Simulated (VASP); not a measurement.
TePd2Se5: single point with PBE

Crystal: TePd2Se5.

```
CELL_PARAMETERS angstrom
6.08349 -0.11363 0.21846
-0.11719 6.11470 -0.35130
0.23596 -0.36791 5.77695
ATOMIC_POSITIONS crystal
Te 0.00000 0.00000 0.50000
Pd 0.00000 0.00000 0.00000
Pd 0.50000 0.50000 0.00000
Se 0.38598 0.85704 0.90168
Se 0.61402 0.14296 0.09832
Se 0.12101 0.36644 0.86697
Se 0.87899 0.63356 0.13303
Se 0.50000 0.00000 0.50000
```

- Program: VASP 6.6.1
- Task: single point
- Functional: PBE
- Potentials or basis: VASP PAW PBE potentials, release 64 (Te, Pd, Se)
- Cutoff: 500 eV
- k mesh: 2 × 2 × 2
- Occupations: gaussian, width 0.15 eV
- Spin: no spin polarisation

```yaml
Pressure: 0.0 GPa
Largest_force: 0.055 eV/Å
Band_gap_on_the_k_mesh: zero (bands 28 and 29 overlap by 1.03 eV)
```

Forces in eV/Å, atoms in the order of the input:
```
Te   0.000  0.000  0.000
Pd   0.000  0.000  0.000
Pd   0.000  0.000  0.000
Se  -0.026  0.032 -0.036
Se   0.026 -0.032  0.036
Se   0.026  0.039 -0.004
Se  -0.026 -0.039  0.004
Se   0.000  0.000  0.000
```

Stress tensor (GPa, compression positive):
```
 0.07  0.07  0.06
 0.07  0.15  0.00
 0.06  0.00 -0.25
```

Levels at points of the mesh, in eV from the Fermi level:
```csv
k point,band 26,band 27,band 28,band 29,band 30,band 31
"(0.00, 0.00, 0.00)",-1.55,-1.14,-0.25,0.47,1.18,1.71
"(0.50, 0.00, 0.00)",-1.40,-1.23,-1.14,-0.37,0.32,0.92
"(0.00, 0.50, 0.00)",-1.26,-1.00,-0.15,0.32,0.84,1.31
"(0.50, 0.50, 0.00)",-1.19,-1.13,-0.60,-0.56,0.38,0.99
"(0.00, 0.00, 0.50)",-1.20,-0.64,0.48,0.51,1.14,1.30
"(0.50, 0.00, 0.50)",-1.04,-0.65,0.10,0.30,0.41,0.97
"(0.00, 0.50, 0.50)",-1.19,-0.16,0.38,0.59,0.82,1.05
"(0.50, 0.50, 0.50)",-1.07,-1.00,-0.73,-0.22,0.31,1.24
```

It took 110 s on 1 thread of Intel Xeon 8481C (shared host), peak memory 0.32 GiB.

Caveat: the k points lie up to 0.55 Å⁻¹ apart, too coarse for converged energies and pressures of a metal; spin-orbit coupling is left out, which moves the levels of the heavy elements.
